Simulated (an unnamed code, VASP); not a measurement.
**Two plane-wave programs on SnS2**

```xyz
3
Lattice="3.6686 0.0000 0.0000 -1.8343 3.1771 0.0000 0.0000 0.0000 5.8096" Properties=species:S:1:pos:R:3 pbc="T T T"
Sn    0.0000    0.0000    0.0000
S     0.0000    2.1181    1.4784
S     1.8343    1.0590    4.3313
```

Alike in both runs: task relaxation of cell and atoms; functional PBE; k mesh 9 × 9 × 6; occupations gaussian, width 0.02 eV; no spin polarisation.

```csv
,VASP,unnamed code
version,VASP 6.6.1,unnamed code
potentials or method,"VASP PAW PBE potentials, release 64 (Sn_d, S), cutoff 500 eV","scalar-relativistic, plane waves, PAW"
valence electrons in the cell,26,26
```

|  | VASP | unnamed code | unnamed code less VASP |
| --- | --- | --- | --- |
| gap on the k mesh at the Fermi level, each at its own relaxed structure (eV) | 1.58 | 1.60 | +0.014 |
| relaxed volume (Å³/atom) | 26.80 | 27.49 | +0.686 |
| relaxed length of the cell vector where the two differ most in proportion (Å) | 6.780 | 6.945 | +0.1646 |

Noted on VASP's run: the volume moved by over 15 %.

Time and hardware:

|  | VASP | unnamed code |
| --- | --- | --- |
| wall time | not given | 31 s |
| run on | 1 core | 2 threads |
| processor | Intel Xeon Platinum 8259CL (Skylake/Cascade Lake) | Arm Neoverse V2 |
| launch command | `mpirun -np 1 vasp_std > vasp.out` | `dft run input.yaml --threads 2 --pin off --max-ram 5120MiB --backend cpu --events-out ev --progress --plain --runs-dir out` |

Each run was timed once on a shared host, so it is rough. The unnamed code's time covers its whole relaxation, of 14 steps. The unnamed code was a development build. These times show the scale of the cost.
